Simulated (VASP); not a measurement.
# PaI2 (R-3m) in VASP: single point with PBEsol

Aim: the single point of PaI2 with PBEsol.

Everything below comes from runs of VASP 6.6.1. Logs are shortened: lines on timing, memory, paths and dates and some standing lists are left out, and cuts for length are marked.

## Step 1: The cell of the first run

It takes space group R-3m (No. 166, trigonal). Conventional cell: a = 5.135 Å, b = 5.135 Å, c = 23.286 Å, α = 90.00°, β = 90.00°, γ = 120.00°. Pa (site symmetry -3m) has 6 I at 3.52 Å within 4.6 Å. Within 4.6 Å of I (site symmetry 3m) lie 3 Pa at 3.52 Å.

## Step 2: Single point, PBEsol, collinear spin

INCAR

```
SYSTEM = PaI2
ALGO = Normal ; EDIFF = 1E-7
ENCUT = 520 ; GGA = PS
ISIF = 2 ; ISMEAR = 0
ISPIN = 2 ; LASPH = .True.
LCHARG = .False. ; LMAXMIX = 6
LORBIT = 11 ; LREAL = .False.
LWAVE = .False. ; MAGMOM = 2 0 0
NBANDS = 24 ; NELM = 150
PREC = Accurate ; SIGMA = 0.05
```

KPOINTS

```
k-points
0
Gamma
  4 4 4
  0 0 0
```

POSCAR

```
PaI2
1.0
    2.5673616452      1.4822669370      7.7621011818
   -2.5673616452      1.4822669370      7.7621011818
    0.0000000000     -2.9645338739      7.7621011818
Pa I
1 2
Direct
    0.0000000000      0.0000000000      0.0000000000
    0.2520000000      0.2520000000      0.2520000000
    0.7480000000      0.7480000000      0.7480000000
```

Potentials or basis: VASP PAW PBE potentials, release 64 (Pa, I).

Launch:

```console
cat potpaw_PBE.64/Pa/POTCAR potpaw_PBE.64/I/POTCAR > POTCAR
mpirun -np 1 vasp_std > vasp.out
```

OUTCAR:

```text
SYSTEM = PaI2
   EDIFF = 1E-7
   ENCUT = 520
   GGA = PS
   ISIF = 2
   ISMEAR = 0
   ISPIN = 2
   LASPH = .True.
   LORBIT = 11
   LREAL = .False.
   NELM = 150
   PREC = Accurate

 ion  position               nearest neighbor table
   1  0.000  0.000  0.000-   3 3.52   2 3.52   3 3.52   3 3.52   2 3.52   2 3.52
   2  0.252  0.252  0.252-   1 3.52   1 3.52   1 3.52
   3  0.748  0.748  0.748-   1 3.52   1 3.52   1 3.52

  LATTYP: Found a trigonal (rhomboedric) cell.
 ALAT       =     8.3089515492
 COS(alpha) =     0.8090535273

  Lattice vectors:

 A1 = (   2.5673616452,   1.4822669370,   7.7621011818)
 A2 = (  -2.5673616452,   1.4822669370,   7.7621011818)
 A3 = (   0.0000000000,  -2.9645338739,   7.7621011818)

Analysis of symmetry for initial positions (statically):
=====================================================================
 Subroutine PRICEL returns:
 Original cell was already a primitive cell.

 Routine SETGRP: Setting up the symmetry group for a
 trigonal (rhombohedral) supercell.

 Subroutine GETGRP returns: Found 12 space group operations
 (whereof 12 operations were pure point group operations)
 out of a pool of 12 trial point group operations.

The static configuration has the point symmetry D_3d.

Analysis of symmetry for dynamics (positions and initial velocities):
=====================================================================
 Subroutine PRICEL returns:
 Original cell was already a primitive cell.

 Routine SETGRP: Setting up the symmetry group for a
 trigonal (rhombohedral) supercell.

 Subroutine GETGRP returns: Found 12 space group operations
 (whereof 12 operations were pure point group operations)
 out of a pool of 12 trial point group operations.

The dynamic configuration has the point symmetry D_3d.

Analysis of structural, dynamic, and magnetic symmetry:
=====================================================================
 Subroutine PRICEL returns:
 Original cell was already a primitive cell.

 Routine SETGRP: Setting up the symmetry group for a
 trigonal (rhombohedral) supercell.

 Subroutine GETGRP returns: Found 12 space group operations
 (whereof 12 operations were pure point group operations)
 out of a pool of 12 trial point group operations.

The overall configuration has the point symmetry D_3d.

 Subroutine INISYM returns: Found 12 space group operations
 (whereof 12 operations are pure point group operations),
 and found     1 'primitive' translations
[... 109 lines left out ...]
   LORBIT       =     11    0 simple, 1 ext, 2 COOP (PROOUT), +10 PAW based schemes
   GGA     = PS    functional components
   LHFCALC =     F    Hartree Fock is set to
   AEXX    =    0.0000 exact exchange contribution
   IVDW    =     0    specifies the selected vdW correction
   LEPSILON=     F    determine dielectric tensor
   LRPA    =     F    only Hartree local field effects (RPA)
 spin polarized calculation
 Gauss-broadening in eV      SIGMA  =   0.05
  energy-cutoff  :      520.00
  volume of cell :      177.23
 maximum number of plane-waves:      4847
 NGX is ok and might be reduce to    64
   NGX = 31   NGY = 31   NGZ = 31

 number of electron      27.0000001 magnetization       2.9999757

 Free energy of the ion-electron system (eV)
  ---------------------------------------------------
  ext. energy  EPLUGINS =         0.00000000
  ---------------------------------------------------
  free energy    TOTEN  =       -13.20205299 eV

  energy without entropy =      -13.19885073  energy(sigma->0) =      -13.20045186

 E-fermi :   3.3265     XC(G=0):  -7.0768

 val. band max:        3.3191559591   @ k =   0.2500   0.2500   0.2500
 cond. band min:       3.3291734279   @ k =   0.5000   0.5000   0.5000
 fundamental gap:      0.0100174688
 Fermi energy:         3.3265286542

 spin component 1

 k-point     1 :       0.0000    0.0000    0.0000
  band No.  band energies     occupation
      1     -39.8788      1.00000
      2     -16.5244      1.00000
      3     -16.4792      1.00000
      4     -16.4792      1.00000
      5     -10.7447      1.00000
      6     -10.4883      1.00000
[... 340 lines left out ...]
     23       4.2699      0.00000
     24       4.9101      0.00000
 Fermi energy:         3.3265286542

 spin component 2

 k-point     1 :       0.0000    0.0000    0.0000
  band No.  band energies     occupation
      1     -38.7454      1.00000
      2     -15.4686      1.00000
      3     -15.4686      1.00000
      4     -15.4635      1.00000
      5     -10.7512      1.00000
      6     -10.5046      1.00000
[... 340 lines left out ...]
     23       4.9423      0.00000
     24       5.5033      0.00000

------------------------ aborting loop because EDIFF is reached ----------------------------------------

  FORCE on cell =-STRESS in cart. coord.  units (eV):
  Direction    XX          YY          ZZ          XY          YZ          ZX
  --------------------------------------------------------------------------------------
  -------------------------------------------------------------------------------------
  Total       -7.5976890     -7.5976890     -4.4340489      0.0000000     -0.0000000      0.0000000
  in kB      -68.6828133    -68.6828133    -40.0836294      0.0000000     -0.0000000      0.0000000
  external PRESSURE =     -59.1497520 kB  Pullay stress =       0.0000000 kB

 VOLUME and BASIS-vectors are now :
 -----------------------------------------------------------------------------
  energy-cutoff  :      520.00
  volume of cell :      177.23
      direct lattice vectors                 reciprocal lattice vectors
     2.567361645  1.482266937  7.762101182     0.194752462  0.112440386  0.042943699
    -2.567361645  1.482266937  7.762101182    -0.194752462  0.112440386  0.042943699
     0.000000000 -2.964533874  7.762101182     0.000000000 -0.224880772  0.042943699

 POSITION                                       TOTAL-FORCE (eV/Angst)
 -----------------------------------------------------------------------------------
      0.00000      0.00000      0.00000         0.000000     -0.000000     -0.000000
      0.00000      0.00000      5.86815        -0.000000      0.000000      1.091011
      0.00000      0.00000     17.41816        -0.000000     -0.000000     -1.091011
 -----------------------------------------------------------------------------------
    total drift:                               -0.000000     -0.000000     -0.000000

  FREE ENERGIE OF THE ION-ELECTRON SYSTEM (eV)
  ---------------------------------------------------
  free  energy   TOTEN  =       -13.2020529944 eV

  energy  without entropy=      -13.1988507265  energy(sigma->0) =      -13.20045186

 total charge

# of ion       s       p       d       f       tot
--------------------------------------------------
    1        2.084   5.738   0.649   1.824  10.295
    2        1.504   2.729   0.016   0.000   4.249
    3        1.504   2.729   0.016   0.000   4.249
--------------------------------------------------
tot          5.092  11.196   0.680   1.824  18.792

 magnetization (x)

# of ion       s       p       d       f       tot
--------------------------------------------------
    1        0.039   0.020   0.419   1.757   2.236
    2        0.001  -0.054   0.012   0.000  -0.042
    3        0.001  -0.054   0.012   0.000  -0.042
--------------------------------------------------
tot          0.041  -0.089   0.443   1.757   2.153
```

Wall time 5.2 min (1 thread of Intel Xeon 6975P-C (Granite Rapids), shared host); peak memory 0.79 GiB.

Results:

* Free energy: -13.2021 eV
* Pressure: -5.9 GPa
* Largest force: 1.091 eV/Å
* Band gap on the k mesh: zero (filled and empty bands overlap)
* Net moment: 3.00 μB per cell
* Site moments: Pa +2.24; I -0.04 μB
* Valence electrons inside the program's atomic spheres: Pa 10.29; I 4.25

Forces on the atoms (eV/Å):
```
Pa   0.000  0.000  0.000
I    0.000  0.000  1.091
I    0.000  0.000 -1.091
```

Caveat: the cell stands under tension; the PAW data sets were made with another functional, which shifts forces and pressure a little; spin-orbit coupling is left out, which moves the levels of the heavy elements.
